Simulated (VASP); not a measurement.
# TePb (I4/mmm) in VASP: single point with PBE

Aim: the single point of TePb with PBE.

Program: VASP 6.6.1. These are calculated values, not measurements. Logs are shortened: lines on timing, memory, paths and dates and some standing lists are left out, and cuts for length are marked.

### Step 1. The cell of the first run

Symmetry: I4/mmm, No. 139, tetragonal system. Conventional cell: a = 4.589 Å, b = 4.589 Å, c = 6.588 Å, α = 90.00°, β = 90.00°, γ = 90.00°. Within 4.3 Å of Te (site symmetry 4/mmm) lie 6 Pb at 3.24 to 3.29 Å. Pb (site symmetry 4/mmm) has 6 Te at 3.24 to 3.29 Å within 4.3 Å.

### Step 2. Single point, PBE

File INCAR:

```
PREC = Accurate ; ENCUT = 500
EDIFF = 1E-6 ; ISMEAR = 0
SIGMA = 0.01 ; LREAL = F
LASPH = T ; NELM = 120
ALGO = Normal ; ISIF = 2
LWAVE = F ; LCHARG = T
GGA = PE ; LELF = T
LVHAR = T ; NBANDS = 28
GGA_COMPAT = F
```

File KPOINTS:

```
regular mesh
0
Gamma
  4 4 2
```

File POSCAR:

```
TePb
1.0
    4.5889226366      0.0000000000      0.0000000000
    0.0000000000      4.5889226366      0.0000000000
    0.0000000000      0.0000000000      6.5882481016
Te Pb
2 2
Direct
    0.0000000000      0.0000000000      0.0000000000
    0.5000000000      0.5000000000      0.5000000000
    0.5000000000      0.5000000000      0.0000000000
    0.0000000000      0.0000000000      0.5000000000
```

Potentials or basis: VASP PAW PBE potentials, release 64 (Te, Pb_d).

Launch:

```console
$ cat potpaw_PBE.64/Te/POTCAR potpaw_PBE.64/Pb_d/POTCAR > POTCAR
$ mpirun -np 1 vasp_std > vasp.out
```

OUTCAR:

```text
PREC = Accurate
   ENCUT = 500
   EDIFF = 1E-6
   ISMEAR = 0
   LREAL = F
   LASPH = T
   NELM = 120
   ISIF = 2
   GGA = PE

 ion  position               nearest neighbor table
   1  0.000  0.000  0.000-   3 3.24   3 3.24   3 3.24   3 3.24   4 3.29   4 3.29
   2  0.500  0.500  0.500-   4 3.24   4 3.24   4 3.24   4 3.24   3 3.29   3 3.29
   3  0.500  0.500  0.000-   1 3.24   1 3.24   1 3.24   1 3.24   2 3.29   2 3.29
   4  0.000  0.000  0.500-   2 3.24   2 3.24   2 3.24   2 3.24   1 3.29   1 3.29

  LATTYP: Found a simple tetragonal cell.
 ALAT       =     4.5889226366
 C/A-ratio  =     1.4356851539

  Lattice vectors:

 A1 = (   4.5889226366,   0.0000000000,   0.0000000000)
 A2 = (   0.0000000000,   4.5889226366,   0.0000000000)
 A3 = (   0.0000000000,   0.0000000000,   6.5882481016)

Analysis of symmetry for initial positions (statically):
=====================================================================
 Subroutine PRICEL returns following result:

  LATTYP: Found a body centered tetragonal cell.
 ALAT       =     4.5889226366
 C/A-ratio  =     1.4356851539

  Lattice vectors:

 A1 = (   2.2944613183,  -2.2944613183,  -3.2941240508)
 A2 = (  -2.2944613183,   2.2944613183,  -3.2941240508)
 A3 = (   2.2944613183,   2.2944613183,   3.2941240508)

   2 primitive cells build up your supercell.

 Routine SETGRP: Setting up the symmetry group for a
 simple tetragonal supercell.

 Subroutine GETGRP returns: Found 16 space group operations
 (whereof 16 operations were pure point group operations)
 out of a pool of 16 trial point group operations.

The static configuration has the point symmetry D_4h.

Analysis of symmetry for dynamics (positions and initial velocities):
=====================================================================
 Subroutine PRICEL returns following result:

  LATTYP: Found a body centered tetragonal cell.
 ALAT       =     4.5889226366
 C/A-ratio  =     1.4356851539

  Lattice vectors:

 A1 = (   2.2944613183,  -2.2944613183,  -3.2941240508)
 A2 = (  -2.2944613183,   2.2944613183,  -3.2941240508)
 A3 = (   2.2944613183,   2.2944613183,   3.2941240508)

   2 primitive cells build up your supercell.

 Routine SETGRP: Setting up the symmetry group for a
 simple tetragonal supercell.

 Subroutine GETGRP returns: Found 16 space group operations
 (whereof 16 operations were pure point group operations)
 out of a pool of 16 trial point group operations.

The dynamic configuration has the point symmetry D_4h.

 Subroutine INISYM returns: Found 16 space group operations
 (whereof 16 operations are pure point group operations),
 and found     2 'primitive' translations

----------------------------------------------------------------------------------------

                                     Primitive cell

  volume of cell :      69.3684

  direct lattice vectors                    reciprocal lattice vectors
     2.294461318 -2.294461318 -3.294124051     0.217916073  0.000000000 -0.151785419
    -2.294461318  2.294461318 -3.294124051     0.000000000  0.217916073 -0.151785419
     2.294461318  2.294461318  3.294124051     0.217916073  0.217916073  0.000000000

  length of vectors
     4.623890001  4.623890001  4.623890001     0.265567747  0.265567747  0.308179866

  position of ions in fractional coordinates (direct lattice)
     0.000000000  0.000000000  0.000000000
     0.500000000  0.500000000  0.000000000

  ion indices of the primitive-cell ions
   primitive index   ion index
                 1           1
                 2           4

----------------------------------------------------------------------------------------

 KPOINTS: regular mesh

Automatic generation of k-mesh.
 Grid dimensions read from file:
 generate k-points for:    4    4    2

 Generating k-lattice:

  Cartesian coordinates                     Fractional coordinates (reciprocal lattice)
     0.054479018  0.000000000  0.000000000     0.250000000  0.000000000  0.000000000
     0.000000000  0.054479018  0.000000000     0.000000000  0.250000000  0.000000000
     0.000000000  0.000000000  0.075892710     0.000000000  0.000000000  0.500000000

  Length of vectors
     0.054479018  0.054479018  0.075892710

  Shift w.r.t. Gamma in fractional coordinates (k-lattice)
     0.000000000  0.000000000  0.000000000

 Subroutine IBZKPT returns following result:
 ===========================================

 Found     12 irreducible k-points:

 Following reciprocal coordinates:
            Coordinates               Weight
  0.000000  0.000000  0.000000      1.000000
  0.250000  0.000000  0.000000      4.000000
  0.500000  0.000000  0.000000      2.000000
  0.250000  0.250000  0.000000      4.000000
  0.500000  0.250000  0.000000      4.000000
  0.500000  0.500000  0.000000      1.000000
  0.000000  0.000000  0.500000      1.000000
  0.250000  0.000000  0.500000      4.000000
  0.500000  0.000000  0.500000      2.000000
  0.250000  0.250000  0.500000      4.000000
  0.500000  0.250000  0.500000      4.000000
  0.500000  0.500000  0.500000      1.000000
   k-points           NKPTS =     12   k-points in BZ     NKDIM =     12   number of bands    NBANDS=     28
   number of dos      NEDOS =    301   number of ions     NIONS =      4
   total plane-waves  NPLWV =  62208
   dimension x,y,z NGX =    36 NGY =   36 NGZ =   48
   dimension x,y,z NGXF=    72 NGYF=   72 NGZF=   96
   ions per type =               2   2
   NGX,Y,Z   is equivalent  to a cutoff of  13.04, 13.04, 12.11 a.u.
   NGXF,Y,Z  is equivalent  to a cutoff of  26.08, 26.08, 24.22 a.u.
 SYSTEM =  unknown system
   PREC   = accura    normal or accurate (medium, high low for compatibility)
   ISTART =      0    job   : 0-new  1-cont  2-samecut
   ICHARG =      2    charge: 1-file 2-atom 10-const
   ISPIN  =      1    spin polarized calculation?
   LNONCOLLINEAR =      F non collinear calculations
   LSORBIT =      F    spin-orbit coupling
   LASPH  =      T    aspherical Exc in radial PAW
   ENCUT  =  500.0 eV  36.75 Ry    6.06 a.u.   8.37  8.37 12.01*2*pi/ulx,y,z
   NELM   =    120;   NELMIN=  2; NELMDL= -5     # of ELM steps
   EDIFF  = 0.1E-05   stopping-criterion for ELM
   LREAL  =      F    real-space projection
   EDIFFG = 0.1E-04   stopping-criterion for IOM
   NSW    =      0    number of steps for IOM
   IBRION =     -1    ionic relax: 0-MD 1-quasi-New 2-CG
   NFREE  =      0    steps in history (QN), initial steepest desc. (CG)
   ISIF   =      2    stress and relaxation
   ISYM   =      2    0-nonsym 1-usesym 2-fastsym
   POTIM  = 0.5000    time-step for ionic-motion
   TEBEG  =    0.0;   TEEND  =   0.0 temperature during run
   PSTRESS=    0.0 pullay stress
   NELECT =      40.0000    total number of electrons
   NUPDOWN=      -1.0000    fix difference up-down
   EMIN   =  10.00;   EMAX   =-10.00  energy-range for DOS
   EFERMI =   0.00;   METHOD = LEGACY
   ISMEAR =     0;   SIGMA  =   0.01  broadening in eV -4-tet -1-fermi 0-gaus
   EFERMI_NEDOS =   21; number of points for ismear=-14 and -15
   IALGO  =     38    algorithm
   IMIX   =      4    mixing-type and parameters
     AMIX     =   0.40;   BMIX     =  1.00
     AMIX_MAG =   1.60;   BMIX_MAG =  1.00
  volume/ion in A,a.u.               =      34.68       234.06
  Fermi-wavevector in a.u.,A,eV,Ry     =   1.081511  2.043760 15.914279  1.169666
  Thomas-Fermi vector in A             =   2.217530
   LORBIT       =      0    0 simple, 1 ext, 2 COOP (PROOUT), +10 PAW based schemes
   GGA     = PE    functional components
   LHFCALC =     F    Hartree Fock is set to
   AEXX    =    0.0000 exact exchange contribution
   IVDW    =     0    specifies the selected vdW correction
   LEPSILON=     F    determine dielectric tensor
   LRPA    =     F    only Hartree local field effects (RPA)
 non-spin polarized calculation
 Gauss-broadening in eV      SIGMA  =   0.01
  energy-cutoff  :      500.00
  volume of cell :      138.74
 maximum number of plane-waves:      3549
 NGX is ok and might be reduce to    36

 number of electron      39.9999995 magnetization

 Free energy of the ion-electron system (eV)
  ---------------------------------------------------
  ext. energy  EPLUGINS =         0.00000000
  ---------------------------------------------------
  free energy    TOTEN  =       -14.68325844 eV

  energy without entropy =      -14.68325844  energy(sigma->0) =      -14.68325844

 E-fermi :   5.3994     XC(G=0):  -9.1758

 val. band max:        5.2802653470   @ k =   0.5000   0.0000   0.5000
 cond. band min:       6.0457885703   @ k =   0.5000   0.0000   0.5000
 fundamental gap:      0.7655232233
 Fermi energy:         5.3994347718

 k-point     1 :       0.0000    0.0000    0.0000
  band No.  band energies     occupation
      1     -11.5207      2.00000
      2     -11.4710      2.00000
      3     -11.4538      2.00000
      4     -11.4538      2.00000
      5     -11.4334      2.00000
      6     -11.4322      2.00000
[... 20 lines left out ...]
     27      11.0826      0.00000
     28      11.1586      0.00000

 k-point     2 :       0.2500    0.0000    0.0000
  band No.  band energies     occupation
      1     -11.5071      2.00000
      2     -11.4720      2.00000
      3     -11.4534      2.00000
      4     -11.4503      2.00000
      5     -11.4383      2.00000
      6     -11.4378      2.00000
[... 20 lines left out ...]
     27      10.9587      0.00000
     28      10.9720      0.00000

 k-point     3 :       0.5000    0.0000    0.0000
  band No.  band energies     occupation
      1     -11.4839      2.00000
      2     -11.4839      2.00000
      3     -11.4485      2.00000
      4     -11.4485      2.00000
      5     -11.4425      2.00000
      6     -11.4425      2.00000
[... 244 lines left out ...]
      3     -11.4610      2.00000
      4     -11.4610      2.00000
      5     -11.4478      2.00000
      6     -11.4478      2.00000
[... 20 lines left out ...]
     27      12.0521      0.00000
     28      12.0521      0.00000

 k-point    12 :       0.5000    0.5000    0.5000
  band No.  band energies     occupation
      1     -11.4725      2.00000
      2     -11.4725      2.00000
      3     -11.4702      2.00000
      4     -11.4702      2.00000
      5     -11.4476      2.00000
      6     -11.4476      2.00000
[... 20 lines left out ...]
     27      12.0580      0.00000
     28      12.0580      0.00000

------------------------ aborting loop because EDIFF is reached ----------------------------------------

  FORCE on cell =-STRESS in cart. coord.  units (eV):
  Direction    XX          YY          ZZ          XY          YZ          ZX
  --------------------------------------------------------------------------------------
  -------------------------------------------------------------------------------------
  Total        0.3437582      0.3437582      2.9647082      0.0000000      0.0000000     -0.0000000
  in kB        3.9698324      3.9698324     34.2374273      0.0000000      0.0000000     -0.0000000
  external PRESSURE =      14.0590307 kB  Pullay stress =       0.0000000 kB

 VOLUME and BASIS-vectors are now :
 -----------------------------------------------------------------------------
  energy-cutoff  :      500.00
  volume of cell :      138.74
      direct lattice vectors                 reciprocal lattice vectors
     4.588922637  0.000000000  0.000000000     0.217916073  0.000000000  0.000000000
     0.000000000  4.588922637  0.000000000     0.000000000  0.217916073  0.000000000
     0.000000000  0.000000000  6.588248102     0.000000000  0.000000000  0.151785419

 POSITION                                       TOTAL-FORCE (eV/Angst)
 -----------------------------------------------------------------------------------
      0.00000      0.00000      0.00000         0.000000      0.000000     -0.000000
      2.29446      2.29446      3.29412         0.000000      0.000000     -0.000000
      2.29446      2.29446      0.00000        -0.000000     -0.000000      0.000000
      0.00000      0.00000      3.29412         0.000000      0.000000      0.000000
 -----------------------------------------------------------------------------------
    total drift:                                0.000000      0.000000      0.000000

  FREE ENERGIE OF THE ION-ELECTRON SYSTEM (eV)
  ---------------------------------------------------
  free  energy   TOTEN  =       -14.6832584441 eV

  energy  without entropy=      -14.6832584441  energy(sigma->0) =      -14.68325844
```

Wall time 54 s (1 thread of Intel Xeon 8481C, shared host); peak memory 0.25 GiB.

What came out:

```yaml
Free_energy: -14.6833 eV
Pressure: 1.4 GPa
Band_gap_on_the_k_mesh: 0.77 eV
```

Stress tensor (GPa, compression positive):
```
0.40 0.00 0.00
0.00 0.40 0.00
0.00 0.00 3.42
```

Caveat: the k points lie up to 0.48 Å⁻¹ apart; spin-orbit coupling is left out, which moves the levels of the heavy elements.
